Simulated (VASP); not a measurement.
# Ni in VASP: single point with PBEsol

Aim: the single point of Ni with PBEsol.

All numbers are computed with VASP 6.6.1; they aren't measurements. Logs are shortened: lines on timing, memory, paths and dates and some standing lists are left out, and cuts for length are marked.

## (1) The cell of the first run

The cell holds a slab with vacuum, 7 atoms: a = 2.450 Å, b = 2.450 Å, c = 28.001 Å, α = 90.00°, β = 90.00°, γ = 120.00°.

## (2) Single point, PBEsol, collinear spin, ferromagnetic start

Contents of INCAR:

```
PREC     = Accurate       # precision mode
ENCUT    = 520            # plane-wave cutoff, eV
EDIFF    = 1E-7           # SCF threshold, eV
ISMEAR   = -1             # smearing method
SIGMA    = 0.1            # smearing width, eV
LREAL    = F              # projectors in reciprocal space
LASPH    = T              # aspherical terms in the spheres
NELM     = 150            # most SCF steps
ALGO     = Normal         # electronic algorithm
ISIF     = 2              # what is computed and relaxed
LWAVE    = F              # write WAVECAR
LCHARG   = F              # write CHGCAR
ISPIN    = 2              # spin polarisation
MAGMOM   = 1 1 1 1 1 1 1  # initial moments
LORBIT   = 11             # projections on sites
LMAXMIX  = 4              # l up to which the mixer works
LDIPOL   = T            
IDIPOL   = 3            
DIPOL    = 0.5 0.5 0.500
GGA      = PS             # functional
NBANDS   = 48             # bands
```

Contents of KPOINTS:

```
regular mesh
0
Gamma
  15 15 1
```

Contents of POSCAR:

```
Ni
1.0
    2.4497650193      0.0000000000      0.0000000000
   -1.2248825097      2.1215587400      0.0000000000
    0.0000000000      0.0000000000     28.0013000000
Ni
7
Direct
    0.0000000000      0.0000000000      0.2857001536
    0.3333333340      0.6666666660      0.3571334356
    0.6666666670      0.3333333330      0.4285667176
    0.0000000000      0.0000000000      0.4999999997
    0.3333333340      0.6666666660      0.5714332824
    0.6666666670      0.3333333330      0.6428665644
    0.0000000000      0.0000000000      0.7142998464
```

Potentials or basis: VASP PAW PBE potentials, release 64 (Ni).

The run is started by

```sh
$ cat potpaw_PBE.64/Ni/POTCAR > POTCAR
$ mpirun -np 1 vasp_std > vasp.out
```

OUTCAR:

```text
PREC = Accurate
   ENCUT = 520
   EDIFF = 1E-7
   ISMEAR = -1
   LREAL = F
   LASPH = T
   NELM = 150
   ISIF = 2
   ISPIN = 2
   LORBIT = 11
   GGA = PS

 ion  position               nearest neighbor table
   1  0.000  0.000  0.286-   2 2.45   2 2.45   2 2.45
   2  0.333  0.667  0.357-   1 2.45   1 2.45   3 2.45   3 2.45   3 2.45   1 2.45
   3  0.667  0.333  0.429-   2 2.45   2 2.45   2 2.45   4 2.45   4 2.45   4 2.45
   4  0.000  0.000  0.500-   3 2.45   3 2.45   3 2.45   5 2.45   5 2.45   5 2.45
   5  0.333  0.667  0.571-   6 2.45   6 2.45   6 2.45   4 2.45   4 2.45   4 2.45
   6  0.667  0.333  0.643-   5 2.45   7 2.45   5 2.45   7 2.45   5 2.45   7 2.45
   7  0.000  0.000  0.714-   6 2.45   6 2.45   6 2.45

  LATTYP: Found a hexagonal cell.
 ALAT       =     2.4497650193
 C/A-ratio  =    11.4301983167

  Lattice vectors:

 A1 = (   2.4497650193,   0.0000000000,   0.0000000000)
 A2 = (  -1.2248825097,   2.1215587400,   0.0000000000)
 A3 = (   0.0000000000,   0.0000000000,  28.0013000000)

Analysis of symmetry for initial positions (statically):
=====================================================================
 Subroutine PRICEL returns:
 Original cell was already a primitive cell.

 Routine SETGRP: Setting up the symmetry group for a
 hexagonal supercell.

 Subroutine GETGRP returns: Found 12 space group operations
 (whereof 12 operations were pure point group operations)
 out of a pool of 24 trial point group operations.

The static configuration has the point symmetry D_3d.

Analysis of symmetry for dynamics (positions and initial velocities):
=====================================================================
 Subroutine PRICEL returns:
 Original cell was already a primitive cell.

 Routine SETGRP: Setting up the symmetry group for a
 hexagonal supercell.

 Subroutine GETGRP returns: Found 12 space group operations
 (whereof 12 operations were pure point group operations)
 out of a pool of 24 trial point group operations.

The dynamic configuration has the point symmetry D_3d.

Analysis of structural, dynamic, and magnetic symmetry:
=====================================================================
 Subroutine PRICEL returns:
 Original cell was already a primitive cell.

 Routine SETGRP: Setting up the symmetry group for a
 hexagonal supercell.

 Subroutine GETGRP returns: Found 12 space group operations
 (whereof 12 operations were pure point group operations)
 out of a pool of 24 trial point group operations.

[... 154 lines left out ...]
  ---------------------------------------------------
  free energy    TOTEN  =       -41.65236762 eV

  energy without entropy =      -41.26730238  energy(sigma->0) =      -41.45983500

 E-fermi :   2.3575     XC(G=0):  -7.5194

 val. band max:        2.3551972978   @ k =   0.4000   0.1333   0.0000
 cond. band min:       2.3575915080   @ k =   0.2000   0.1333   0.0000
 fundamental gap:      0.0023942102
 Fermi energy:         2.3575356500

 spin component 1

 k-point     1 :       0.0000    0.0000    0.0000
  band No.  band energies     occupation
      1      -6.8350      1.00000
      2      -6.2989      1.00000
      3      -5.4541      1.00000
      4      -4.4302      1.00000
      5      -3.4552      1.00000
      6      -2.8852      1.00000
[... 1189 lines left out ...]
     46      10.6283      0.00000
     47      11.3896      0.00000

 [... further k-points ...]

 spin component 2

 k-point     1 :       0.0000    0.0000    0.0000
  band No.  band energies     occupation
      1      -6.8407      1.00000
      2      -6.3030      1.00000
      3      -5.4519      1.00000
      4      -4.4019      1.00000
      5      -3.3420      1.00000
      6      -2.6092      1.00000
[... 1189 lines left out ...]
     46      10.8178      0.00000
     47      11.5815      0.00000

 [... further k-points ...]

 [bands above 47 left out]

------------------------ aborting loop because EDIFF is reached ----------------------------------------

 vacuum level on the upper side and lower side of the slab       (xc-potential included)        -0.012        -0.012

  FORCE on cell =-STRESS in cart. coord.  units (eV):
  Direction    XX          YY          ZZ          XY          YZ          ZX
  --------------------------------------------------------------------------------------
  -------------------------------------------------------------------------------------
  Total       -1.8190575     -1.8190575     -0.7107002      0.0000000     -0.0000000      0.0000000
  in kB      -20.0262354    -20.0262354     -7.8241888      0.0000000     -0.0000000      0.0000000
  external PRESSURE =     -15.9588865 kB  Pullay stress =       0.0000000 kB

 VOLUME and BASIS-vectors are now :
 -----------------------------------------------------------------------------
  energy-cutoff  :      520.00
  volume of cell :      145.53
      direct lattice vectors                 reciprocal lattice vectors
     2.449765019  0.000000000  0.000000000     0.408202416  0.235675775  0.000000000
    -1.224882510  2.121558740  0.000000000     0.000000000  0.471351550  0.000000000
     0.000000000  0.000000000 28.001300000     0.000000000  0.000000000  0.035712628

 POSITION                                       TOTAL-FORCE (eV/Angst)
 -----------------------------------------------------------------------------------
      0.00000      0.00000      7.99998         0.000000      0.000000      0.163657
      0.00000      1.41437     10.00020        -0.000000      0.000000     -0.146518
      1.22488      0.70719     12.00043        -0.000000      0.000000     -0.022192
      0.00000      0.00000     14.00065        -0.000000      0.000000      0.000000
      0.00000      1.41437     16.00087         0.000000      0.000000      0.022192
      1.22488      0.70719     18.00110        -0.000000      0.000000      0.146518
      0.00000      0.00000     20.00132         0.000000      0.000000     -0.163657
 -----------------------------------------------------------------------------------
    total drift:                                0.000000     -0.000000      0.000005

  FREE ENERGIE OF THE ION-ELECTRON SYSTEM (eV)
  ---------------------------------------------------
  free  energy   TOTEN  =       -41.6523676214 eV

  energy  without entropy=      -41.2673023825  energy(sigma->0) =      -41.45983500

 vacuum level on the upper side and lower side of the slab         7.583         7.583

 total charge

# of ion       s       p       d       tot
------------------------------------------
    1        0.509   0.418   8.313   9.239
    2        0.516   0.542   8.332   9.390
    3        0.521   0.544   8.333   9.398
    4        0.520   0.545   8.334   9.400
    5        0.521   0.544   8.333   9.398
    6        0.516   0.542   8.332   9.390
    7        0.509   0.418   8.313   9.239
--------------------------------------------------
tot          3.612   3.553  58.290  65.455

 magnetization (x)

# of ion       s       p       d       tot
------------------------------------------
    1       -0.005  -0.022   0.694   0.668
    2       -0.006  -0.024   0.694   0.663
    3       -0.006  -0.023   0.648   0.618
    4       -0.006  -0.023   0.643   0.613
    5       -0.006  -0.023   0.648   0.618
    6       -0.006  -0.024   0.694   0.663
    7       -0.005  -0.022   0.694   0.668
--------------------------------------------------
tot         -0.040  -0.162   4.714   4.511
```

It took 21 min on 1 thread of AMD EPYC (Zen 3), shared host; peak memory 0.43 GiB.

Results:

- Free energy: -41.6524 eV
- Largest force: 0.164 eV/Å
- Net moment: 4.46 μB per cell
- Site moments: Ni +0.67, +0.66, +0.62, +0.61 (each value once) μB
- Valence electrons inside the program's atomic spheres: Ni 9.24, 9.39, 9.40 (each value once)

Forces in eV/Å, atoms in the order of the input:
```
Ni   0.000  0.000  0.164
Ni   0.000  0.000 -0.147
Ni   0.000  0.000 -0.022
Ni   0.000  0.000  0.000
Ni   0.000  0.000  0.022
Ni   0.000  0.000  0.147
Ni   0.000  0.000 -0.164
```

Caveat: the PAW data sets were made with another functional, which shifts forces and pressure a little.
